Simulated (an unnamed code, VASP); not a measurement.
# Sr in VASP and in the unnamed code

INCAR

```
SYSTEM = Sr
  ALGO = Normal
  EDIFF = 1E-6
  ENCUT = 500
  GGA = PS
  GGA_COMPAT = .False.
  ISIF = 2
  ISMEAR = 0
  LASPH = .True.
  LCHARG = .False.
  LREAL = .False.
  LWAVE = .False.
  NBANDS = 17
  NELM = 120
  PREC = Accurate
  SIGMA = 0.1
```

Contents of KPOINTS:

```
k-points
0
Gamma
  6 6 4
  0 0 0
```

The input POSCAR:

```
Sr
1.0
    3.6642929414      0.0000000000      0.0000000000
   -1.8321464707      3.1733707742      0.0000000000
    0.0000000000      0.0000000000      5.6894417719
Sr
2
Direct
    0.3333333333      0.6666666667      0.2500000000
    0.6666666667      0.3333333333      0.7500000000
```

Input for the unnamed code:

```yaml
crystal:
  lattice:
    - [3.6642929414, 0.0, 0.0]
    - [-1.8321464707, 3.1733707742, 0.0]
    - [0.0, 0.0, 5.6894417719]
  atoms:
    - { symbol: Sr, position: [0.3333333333, 0.6666666667, 0.25] }
    - { symbol: Sr, position: [0.6666666667, 0.3333333333, 0.75] }
basis:
  ecutwfc: 420
kpoints:
  mp_grid: { grid: [6, 6, 4] }
hamiltonian:
  xc: pbesol
scf:
  occupations: { method: gaussian, width: 0.1 }
output:
  forces: true
  stress: true
  eigenvalues: true
```

Alike in both runs: task single point; functional PBEsol; k mesh 6 × 6 × 4; occupations gaussian, width 0.1 eV; no spin polarisation.

```csv
,VASP,unnamed code
version,VASP 6.6.1,unnamed code
potentials or method,"VASP PAW PBE potentials, release 64 (Sr_sv)","scalar-relativistic, plane waves, PAW"
plane-wave cutoff (eV),500,420
valence electrons in the cell,20,20
```

|  | VASP | unnamed code | unnamed code less VASP |
| --- | --- | --- | --- |
| gap on the k mesh at the Fermi level (eV) | none | none | - |
| pressure (GPa) | 10.5 | 10.4 | -0.09 |
| traceless stress, the component that is largest in VASP (GPa) | 2.21 | 2.20 | -0.007 |

VASP's potentials were made for PBE, not for PBEsol. A gap of «none» marks a metal or a gap that the smearing closes.

Cost of the runs:

|  | VASP | unnamed code |
| --- | --- | --- |
| wall time | not given | 0.38 s |
| run on | 1 core | 1 thread |
| processor | Intel Xeon 8259CL | AMD EPYC 9R45 (Zen 5) |
| launch command | `mpirun -np 1 vasp_std > vasp.out` | `dft run input.yaml --threads 1 --pin off --max-ram 2560MiB --backend cpu --events-out ev --progress --plain --runs-dir out` |

Each time is that of a single run on a shared host, so it is rough. A run may also have computed things that aren't shown. The unnamed code was a development build.
